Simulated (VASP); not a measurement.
# HfH3 (P6/mmm) in VASP: single point with PBE

Aim: the single point of HfH3 with PBE.

Program: VASP 6.6.1. These are calculated values, not measurements. Logs are shortened: lines on timing, memory, paths and dates and some standing lists are left out, and cuts for length are marked.

## (1) The cell of the first run

The structure is hexagonal, space group P6/mmm (No. 191). The conventional cell has a = 3.445 Å, b = 3.445 Å, c = 3.830 Å, α = 90.00°, β = 90.00°, γ = 120.00°. Hf (site symmetry 6/mmm) has 8 H at 1.92 to 1.99 Å within 2.5 Å. H (site symmetry -6m2) has 3 H at 1.99 Å and 3 Hf at 1.99 Å within 2.6 Å. Within 2.5 Å of H (site symmetry 6/mmm) lie 2 Hf at 1.92 Å.

The cell was generated, and may not be a known phase.

## (2) Single point, PBE

The input, INCAR:

```
ALGO = Normal
EDIFF = 1E-6
ENCUT = 500
GGA = PE
GGA_COMPAT = F
ISIF = 2
ISMEAR = 0
LASPH = T
LCHARG = F
LREAL = F
LWAVE = F
NBANDS = 14
NELM = 120
PREC = Accurate
SIGMA = 0.1
```

The input, KPOINTS:

```
k-points
0
Gamma
  6 6 4
```

The input, POSCAR:

```
HfH3
1.0
    3.4445421133      0.0000000000      0.0000000000
   -1.7222710567      2.9830609745      0.0000000000
    0.0000000000      0.0000000000      3.8300112068
Hf H
1 3
Direct
    0.0000000000      0.0000000000      0.0000000000
    0.3333333333      0.6666666667      0.0000000000
    0.6666666667      0.3333333333      0.0000000000
    0.0000000000      0.0000000000      0.5000000000
```

Potentials or basis: VASP PAW PBE potentials, release 64 (Hf_pv, H).

Launch:

```bash
$ cat potpaw_PBE.64/Hf_pv/POTCAR potpaw_PBE.64/H/POTCAR > POTCAR
$ mpirun -np 1 vasp_std > vasp.out
```

OUTCAR:

```text
EDIFF = 1E-6
   ENCUT = 500
   GGA = PE
   ISIF = 2
   ISMEAR = 0
   LASPH = T
   LREAL = F
   NELM = 120
   PREC = Accurate

 ion  position               nearest neighbor table
   1  0.000  0.000  0.000-   4 1.92   4 1.92   2 1.99   3 1.99   3 1.99   2 1.99   3 1.99   2 1.99

   2  0.333  0.667  0.000-   1 1.99   1 1.99   1 1.99
   3  0.667  0.333  0.000-   1 1.99   1 1.99   1 1.99
   4  0.000  0.000  0.500-   1 1.92   1 1.92

  LATTYP: Found a hexagonal cell.
 ALAT       =     3.4445421133
 C/A-ratio  =     1.1119072088

  Lattice vectors:

 A1 = (   3.4445421133,   0.0000000000,   0.0000000000)
 A2 = (  -1.7222710567,   2.9830609745,   0.0000000000)
 A3 = (   0.0000000000,   0.0000000000,   3.8300112068)

Analysis of symmetry for initial positions (statically):
=====================================================================
 Subroutine PRICEL returns:
 Original cell was already a primitive cell.

 Routine SETGRP: Setting up the symmetry group for a
 hexagonal supercell.

 Subroutine GETGRP returns: Found 24 space group operations
 (whereof 24 operations were pure point group operations)
 out of a pool of 24 trial point group operations.

The static configuration has the point symmetry D_6h.

Analysis of symmetry for dynamics (positions and initial velocities):
=====================================================================
 Subroutine PRICEL returns:
 Original cell was already a primitive cell.

 Routine SETGRP: Setting up the symmetry group for a
 hexagonal supercell.

 Subroutine GETGRP returns: Found 24 space group operations
 (whereof 24 operations were pure point group operations)
 out of a pool of 24 trial point group operations.

The dynamic configuration has the point symmetry D_6h.

 Subroutine INISYM returns: Found 24 space group operations
 (whereof 24 operations are pure point group operations),
 and found     1 'primitive' translations

----------------------------------------------------------------------------------------

                                     Primitive cell

  volume of cell :      39.3544

  direct lattice vectors                    reciprocal lattice vectors
     3.444542113  0.000000000  0.000000000     0.290314349  0.167613067  0.000000000
    -1.722271057  2.983060974  0.000000000     0.000000000  0.335226135  0.000000000
     0.000000000  0.000000000  3.830011207     0.000000000  0.000000000  0.261095842

  length of vectors
     3.444542113  3.444542113  3.830011207     0.335226135  0.335226135  0.261095842

  position of ions in fractional coordinates (direct lattice)
     0.000000000  0.000000000  0.000000000
     0.333333333  0.666666667  0.000000000
     0.666666667  0.333333333  0.000000000
     0.000000000  0.000000000  0.500000000

  ion indices of the primitive-cell ions
   primitive index   ion index
                 1           1
                 2           2
                 3           3
                 4           4

----------------------------------------------------------------------------------------

 KPOINTS: k-points

Automatic generation of k-mesh.
 Grid dimensions read from file:
 generate k-points for:    6    6    4

 Generating k-lattice:

  Cartesian coordinates                     Fractional coordinates (reciprocal lattice)
     0.048385725  0.027935511  0.000000000     0.166666667  0.000000000  0.000000000
     0.000000000  0.055871022  0.000000000     0.000000000  0.166666667  0.000000000
     0.000000000  0.000000000  0.065273960     0.000000000  0.000000000  0.250000000

  Length of vectors
     0.055871022  0.055871022  0.065273960

  Shift w.r.t. Gamma in fractional coordinates (k-lattice)
     0.000000000  0.000000000  0.000000000

 Subroutine IBZKPT returns following result:
 ===========================================

 Found     21 irreducible k-points:

 Following reciprocal coordinates:
            Coordinates               Weight
  0.000000  0.000000  0.000000      1.000000
  0.166667 -0.000000  0.000000      6.000000
  0.333333  0.000000  0.000000      6.000000
  0.500000 -0.000000  0.000000      3.000000
  0.166667  0.166667  0.000000      6.000000
  0.333333  0.166667  0.000000     12.000000
[... 13 lines left out ...]
  0.333333  0.166667  0.500000     12.000000
  0.333333  0.333333  0.500000      2.000000
   k-points           NKPTS =     21   k-points in BZ     NKDIM =     21   number of bands    NBANDS=     14
   number of dos      NEDOS =    301   number of ions     NIONS =      4
   total plane-waves  NPLWV =  21952
   dimension x,y,z NGX =    28 NGY =   28 NGZ =   28
   dimension x,y,z NGXF=    56 NGYF=   56 NGZF=   56
   ions per type =               1   3
   NGX,Y,Z   is equivalent  to a cutoff of  13.51, 13.51, 12.15 a.u.
   NGXF,Y,Z  is equivalent  to a cutoff of  27.03, 27.03, 24.31 a.u.
 SYSTEM =  unknown system
   PREC   = accura    normal or accurate (medium, high low for compatibility)
   ISTART =      0    job   : 0-new  1-cont  2-samecut
   ICHARG =      2    charge: 1-file 2-atom 10-const
   ISPIN  =      1    spin polarized calculation?
   LNONCOLLINEAR =      F non collinear calculations
   LSORBIT =      F    spin-orbit coupling
   LASPH  =      T    aspherical Exc in radial PAW
   ENCUT  =  500.0 eV  36.75 Ry    6.06 a.u.   6.28  6.28  6.98*2*pi/ulx,y,z
   NELM   =    120;   NELMIN=  2; NELMDL= -5     # of ELM steps
   EDIFF  = 0.1E-05   stopping-criterion for ELM
   LREAL  =      F    real-space projection
   EDIFFG = 0.1E-04   stopping-criterion for IOM
   NSW    =      0    number of steps for IOM
   IBRION =     -1    ionic relax: 0-MD 1-quasi-New 2-CG
   NFREE  =      0    steps in history (QN), initial steepest desc. (CG)
   ISIF   =      2    stress and relaxation
   ISYM   =      2    0-nonsym 1-usesym 2-fastsym
   POTIM  = 0.5000    time-step for ionic-motion
   TEBEG  =    0.0;   TEEND  =   0.0 temperature during run
   PSTRESS=    0.0 pullay stress
   NELECT =      13.0000    total number of electrons
   NUPDOWN=      -1.0000    fix difference up-down
   EMIN   =  10.00;   EMAX   =-10.00  energy-range for DOS
   EFERMI =   0.00;   METHOD = LEGACY
   ISMEAR =     0;   SIGMA  =   0.10  broadening in eV -4-tet -1-fermi 0-gaus
   EFERMI_NEDOS =   21; number of points for ismear=-14 and -15
   IALGO  =     38    algorithm
   IMIX   =      4    mixing-type and parameters
     AMIX     =   0.40;   BMIX     =  1.00
     AMIX_MAG =   1.60;   BMIX_MAG =  1.00
  volume/ion in A,a.u.               =       9.84        66.39
  Fermi-wavevector in a.u.,A,eV,Ry     =   1.131683  2.138570 17.425063  1.280706
  Thomas-Fermi vector in A             =   2.268382
   LORBIT       =      0    0 simple, 1 ext, 2 COOP (PROOUT), +10 PAW based schemes
   GGA     = PE    functional components
   LHFCALC =     F    Hartree Fock is set to
   AEXX    =    0.0000 exact exchange contribution
   IVDW    =     0    specifies the selected vdW correction
   LEPSILON=     F    determine dielectric tensor
   LRPA    =     F    only Hartree local field effects (RPA)
 non-spin polarized calculation
 Gauss-broadening in eV      SIGMA  =   0.10
  energy-cutoff  :      500.00
  volume of cell :       39.35
 maximum number of plane-waves:      1010
 NGX is ok and might be reduce to    28
   NGX = 13   NGY = 13   NGZ = 13

 number of electron      12.9999999 magnetization

 Free energy of the ion-electron system (eV)
  ---------------------------------------------------
  ext. energy  EPLUGINS =         0.00000000
  ---------------------------------------------------
  free energy    TOTEN  =       -20.76195054 eV

  energy without entropy =      -20.75569480  energy(sigma->0) =      -20.75882267

 E-fermi :   2.6325     XC(G=0):  -9.7085

 val. band max:        2.6290029007   @ k =   0.0000   0.0000   0.2500
 cond. band min:       2.7001010807   @ k =   0.0000   0.0000   0.5000
 fundamental gap:      0.0710981801
 Fermi energy:         2.6325200306

 k-point     1 :       0.0000    0.0000    0.0000
  band No.  band energies     occupation
      1     -28.8083      2.00000
      2     -28.7861      2.00000
      3     -28.7861      2.00000
      4      -7.4460      2.00000
      5      -3.2670      2.00000
      6       2.4988      1.94130
      7       2.5600      1.69503
      8       2.5600      1.69503
      9       5.9385      0.00000
     10       5.9385      0.00000
     11       7.5574      0.00000
     12      12.0469      0.00000
     13      14.6010      0.00000
     14      14.7402      0.00000

 k-point     2 :       0.1667   -0.0000    0.0000
  band No.  band energies     occupation
      1     -28.8747      2.00000
      2     -28.8040      2.00000
      3     -28.8002      2.00000
      4      -6.7890      2.00000
      5      -3.0796      2.00000
      6      -0.4670      2.00000
      7       3.1792      0.00000
      8       4.6366      0.00000
      9       5.7864      0.00000
     10       6.5030      0.00000
     11       9.3389      0.00000
     12      10.4571      0.00000
     13      12.9709      0.00000
     14      13.6105      0.00000

 k-point     3 :       0.3333    0.0000    0.0000
  band No.  band energies     occupation
      1     -29.0469      2.00000
      2     -28.8396      2.00000
      3     -28.7838      2.00000
      4      -5.2244      2.00000
      5      -2.7285      2.00000
      6      -2.2211      2.00000
      7       3.4552      0.00000
      8       4.8651      0.00000
      9       5.5027      0.00000
     10       8.2205      0.00000
     11       9.5352      0.00000
     12      11.3921      0.00000
     13      11.4366      0.00000
     14      11.4709      0.00000
[... 273 lines left out ...]
 k-point    20 :       0.3333    0.1667    0.5000
  band No.  band energies     occupation
      1     -29.0795      2.00000
      2     -28.9000      2.00000
      3     -28.8693      2.00000
      4      -3.5707      2.00000
      5      -2.4980      2.00000
      6      -0.2128      2.00000
      7       1.4807      2.00000
      8       3.4009      0.00000
      9       5.4693      0.00000
     10       6.5873      0.00000
     11       7.2880      0.00000
     12      10.8929      0.00000
     13      11.1919      0.00000
     14      12.3526      0.00000

 k-point    21 :       0.3333    0.3333    0.5000
  band No.  band energies     occupation
      1     -29.0159      2.00000
      2     -29.0159      2.00000
      3     -28.8646      2.00000
      4      -2.7679      2.00000
      5      -2.7679      2.00000
      6       0.2288      2.00000
      7       1.9106      2.00000
      8       1.9106      2.00000
      9       5.2041      0.00000
     10       5.9417      0.00000
     11       8.8990      0.00000
     12       8.8990      0.00000
     13      12.2596      0.00000
     14      12.2596      0.00000

------------------------ aborting loop because EDIFF is reached ----------------------------------------

  FORCE on cell =-STRESS in cart. coord.  units (eV):
  Direction    XX          YY          ZZ          XY          YZ          ZX
  --------------------------------------------------------------------------------------
  -------------------------------------------------------------------------------------
  Total       -0.0533478     -0.0533478     -0.1562624      0.0000000      0.0000000     -0.0000000
  in kB       -2.1718662     -2.1718662     -6.3616724      0.0000000      0.0000000     -0.0000000
  external PRESSURE =      -3.5684683 kB  Pullay stress =       0.0000000 kB

 VOLUME and BASIS-vectors are now :
 -----------------------------------------------------------------------------
  energy-cutoff  :      500.00
  volume of cell :       39.35
      direct lattice vectors                 reciprocal lattice vectors
     3.444542113  0.000000000  0.000000000     0.290314349  0.167613067  0.000000000
    -1.722271057  2.983060974  0.000000000     0.000000000  0.335226135  0.000000000
     0.000000000  0.000000000  3.830011207     0.000000000  0.000000000  0.261095842

 POSITION                                       TOTAL-FORCE (eV/Angst)
 -----------------------------------------------------------------------------------
      0.00000      0.00000      0.00000        -0.000000      0.000000      0.000000
     -0.00000      1.98871      0.00000        -0.000000      0.000000      0.000000
      1.72227      0.99435      0.00000         0.000000      0.000000      0.000000
      0.00000      0.00000      1.91501        -0.000000      0.000000      0.000000
 -----------------------------------------------------------------------------------
    total drift:                               -0.000000      0.000000     -0.000000

  FREE ENERGIE OF THE ION-ELECTRON SYSTEM (eV)
  ---------------------------------------------------
  free  energy   TOTEN  =       -20.7619505442 eV

  energy  without entropy=      -20.7556947979  energy(sigma->0) =      -20.75882267
```

It used 14 s of CPU time on 1 thread of Intel(R) Xeon(R) Processor (Emerald Rapids), with other jobs on the host.

What came out:

```yaml
Free_energy: -20.7620 eV
Pressure: -0.4 GPa
Band_gap_on_the_k_mesh: zero (an odd number of electrons rules out a gap without spin polarisation)
```

Caveat: the k points lie up to 0.41 Å⁻¹ apart, too coarse for converged energies and pressures of a metal; spin-orbit coupling is left out, which moves the levels of the heavy elements; an odd number of electrons without spin polarisation forces a metal; a magnetic or distorted state may lie lower.

The gap in the log of VASP goes by the Fermi energy; the results here count the filled bands.